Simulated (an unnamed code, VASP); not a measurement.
One calculation of K3HF4, two programs

```
CELL_PARAMETERS angstrom
3.41010 0.00872 -0.01912
0.00863 3.59965 -0.00440
-0.06266 -0.01401 11.50582
ATOMIC_POSITIONS crystal
K 0.99580 0.94173 0.69832
K 0.00503 0.93414 0.26751
K 0.00140 0.43683 0.97948
H 0.49655 0.43848 0.50132
F 0.50778 0.43408 0.15696
F 0.50017 0.43561 0.40924
F 0.50006 0.93730 0.87585
F 0.49320 0.44183 0.61131
```

Change from the starting cell: cell x1, atoms moved at random (sigma 0.1 Å) and cell strained at random (1.5 %), then relaxed without symmetry.

Alike in both runs: functional PBE; k mesh 4 × 4 × 1; occupations gaussian, width 0.1 eV; no spin polarisation.

The unnamed code relaxed the structure, and its values are those at the end. VASP's run is a single point on that final structure, the one shown.

|  | VASP | unnamed code |
| --- | --- | --- |
| version | VASP 6.6.1 | unnamed code |
| potentials or method | VASP PAW PBE potentials, release 64 (K_sv, H_h, F_h) | scalar-relativistic, plane waves, PAW |
| plane-wave cutoff (eV) | 1350 | 420 |
| valence electrons in the cell | 56 | 56 |

```tsv
	VASP	unnamed code	unnamed code less VASP
gap on the k mesh at the Fermi level (eV)	5.41	5.42	+0.008
least direct gap on the mesh (eV)	5.41	5.42	+0.008
pressure (GPa)	-0.1	0.0	+0.12
rms of the force components (eV/Å)	0.015	0.005	-0.0101
```

The functional is the same, so the differences come from potentials, cutoffs and numerics.

The k mesh is coarse, so the values compare programs but aren't converged.

Cost of the runs:

- unnamed code: 81 s of wall time on 1 thread of an Intel Xeon Platinum 8259CL (Skylake/Cascade Lake), started by `dft run input.yaml --threads 1 --pin off --max-ram 2560MiB --backend cpu --events-out ev --progress --plain --runs-dir out`.

Each run was timed once on a host shared with other jobs, which can slow it. The unnamed code's time covers its whole relaxation, of 17 steps. The unnamed code was a development build. These times show the scale of the cost.
